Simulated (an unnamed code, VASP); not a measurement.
# LaO: VASP beside the unnamed code

INCAR

```
ALGO = Normal
DIPOL = 0.5 0.5 0.396
EDIFF = 1E-6
ENCUT = 520
GGA = PE
GGA_COMPAT = F
IDIPOL = 3
ISIF = 2
ISMEAR = 0
LASPH = T
LCHARG = F
LDIPOL = T
LMAXMIX = 6
LREAL = F
LWAVE = F
NBANDS = 63
NELM = 200
NELMDL = -8
PREC = Accurate
SIGMA = 0.05
```

File KPOINTS:

```
k-points
0
Gamma
  6 6 1
```

File POSCAR:

```
LaO
1.0
    0.0000000000      6.8458648480      0.0000000000
   -5.9286928692     -3.4229324240      0.0000000000
    0.0000000000      0.0000000000     20.8842752580
O La
6 6
Direct
    0.6666666667      0.6666666667      0.3399794575
    0.3333333333      1.0000000000      0.3105782531
    0.0000000000      0.3333333333      0.3099195608
    0.2821021344      0.6561622202      0.4216487274
    0.0407267525      0.0512311990      0.4216487274
    0.6771711132      0.2926065809      0.4216487274
    0.3155835543      0.3149811773      0.3468292229
    1.0183521560      0.6672690437      0.3468292229
    0.6660642897      1.0177497791      0.3468292229
    0.6666666667      0.6666666667      0.4804387365
    0.3333333333      1.0000000000      0.5121820583
    0.0000000000      0.3333333333      0.4903653704
```

Input for the unnamed code:

```yaml
crystal:
  lattice:
    - [0.0, 6.845864848, 0.0]
    - [-5.9286928692, -3.422932424, 0.0]
    - [0.0, 0.0, 20.884275258]
  atoms:
    - { symbol: O, position: [0.6666666667, 0.6666666667, 0.3399794575] }
    - { symbol: O, position: [0.3333333333, 1.0, 0.3105782531] }
    - { symbol: O, position: [0.0, 0.3333333333, 0.3099195608] }
    - { symbol: La, position: [0.3155835543, 0.3149811773, 0.3468292229] }
    - { symbol: La, position: [1.018352156, 0.6672690437, 0.3468292229] }
    - { symbol: La, position: [0.6660642897, 1.0177497791, 0.3468292229] }
    - { symbol: O, position: [0.2821021344, 0.6561622202, 0.4216487274] }
    - { symbol: O, position: [0.0407267525, 0.051231199, 0.4216487274] }
    - { symbol: O, position: [0.6771711132, 0.2926065809, 0.4216487274] }
    - { symbol: La, position: [0.6666666667, 0.6666666667, 0.4804387365] }
    - { symbol: La, position: [0.3333333333, 1.0, 0.5121820583] }
    - { symbol: La, position: [0.0, 0.3333333333, 0.4903653704] }
basis:
  ecutwfc: 420
kpoints:
  mp_grid: { grid: [6, 6, 1] }
hamiltonian:
  xc: pbe
  pseudopotentials: { kind: paw, paw: { folder: soft_1 } }
scf:
  occupations: { method: gaussian, width: 0.05 }
  n_extra_bands: 10
  max_iter: 160
output:
  forces: true
  eigenvalues: true
efield:
  axis: 3
  dipole_correction: true
```

Alike in both runs: task single point; functional PBE; k mesh 6 × 6 × 1; occupations gaussian, width 0.05 eV; no spin polarisation.

|  | VASP | unnamed code |
| --- | --- | --- |
| version | VASP 6.6.1 | unnamed code |
| potentials or method | VASP PAW PBE potentials, release 64 (O, La) | scalar-relativistic, plane waves, PAW |
| plane-wave cutoff (eV) | 520 | 420 |
| valence electrons in the cell | 102 | 102 |

```csv
,VASP,unnamed code,unnamed code less VASP
gap on the k mesh at the Fermi level (eV),none,none,-
rms of the force components (eV/Å),0.250,0.250,+0.0003
```

A gap of «none» marks a metal or a gap that the smearing closes. With one functional, cell and mesh, what is left measures potentials, basis and numerics.

Neither program's run includes spin-orbit coupling.

Run times:

|  | VASP | unnamed code |
| --- | --- | --- |
| wall time | not given | 7.9 s |
| run on | 1 core | 4 threads |
| processor | virtual AMD Turin | AMD EPYC 7R13 (Zen 3) |
| GPUs | none | 1 NVIDIA H100 GPU |
| launch command | `mpirun -np 1 vasp_std > vasp.out` | not recorded |

Each run was timed once on a host shared with other jobs, which can slow it. A time includes anything else that the run computed. The unnamed code was a development build. These times show the scale of the cost.
